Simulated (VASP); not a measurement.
Here is a VASP 6.6.1 calculation.

Contents of INCAR:

```
SYSTEM = MgZnO2
PREC = Accurate
ENCUT = 520
EDIFF = 1E-6
ISMEAR = -1
SIGMA = 0.05
LREAL = .FALSE.
LASPH = .TRUE.
NELM = 120
ALGO = Normal
ISIF = 2
LWAVE = .FALSE.
LCHARG = .TRUE.
GGA = PS
LELF = .TRUE.
LVHAR = .TRUE.
NBANDS = 36
GGA_COMPAT = .FALSE.
```

KPOINTS

```
Automatic mesh
0
G
  3 4 2
  0 0 0
```

Contents of POSCAR:

```
MgZnO2
1.0
    0.0000000000      0.0000000000      5.2145190000
    3.2299240000      0.0000000000      0.0000000000
    0.0000000000      5.7035350000      0.0000000000
Zn Mg O
2 2 4
Direct
    0.5030010000      0.5023190000      0.1531840000
    0.0041140000      0.0030550000      0.3324380000
    0.4890640000      0.9996770000      0.6457010000
    0.9986150000      0.5105380000      0.8321330000
    0.3733110000      0.9815130000      0.3384960000
    0.3689730000      0.5042570000      0.8172960000
    0.8709650000      0.4825670000      0.1784560000
    0.8807160000      0.0063010000      0.6503040000
```

Potentials or basis: VASP PAW PBE potentials, release 64 (Zn, Mg, O).

The run is started by

```console
$ cat potpaw_PBE.64/Zn/POTCAR potpaw_PBE.64/Mg/POTCAR potpaw_PBE.64/O/POTCAR > POTCAR
$ mpirun -np 1 vasp_std > vasp.out
```

(1) Predict the largest force.

(2) Predict the pressure.

(3) What does it give for the band gap on the k mesh?

Answers

(1) 1.751 eV/Å.

(2) -0.3 GPa.

(3) 1.65 eV.

Caveat: the k points lie up to 0.55 Å⁻¹ apart; the PAW data sets were made with another functional, which shifts forces and pressure a little.

Time and hardware: the PBEsol single point behind this (8 atoms in its input) took 51 s on one MPI rank of Intel Xeon Platinum 8488C (Sapphire Rapids). The host was shared with other jobs, which can slow a run.
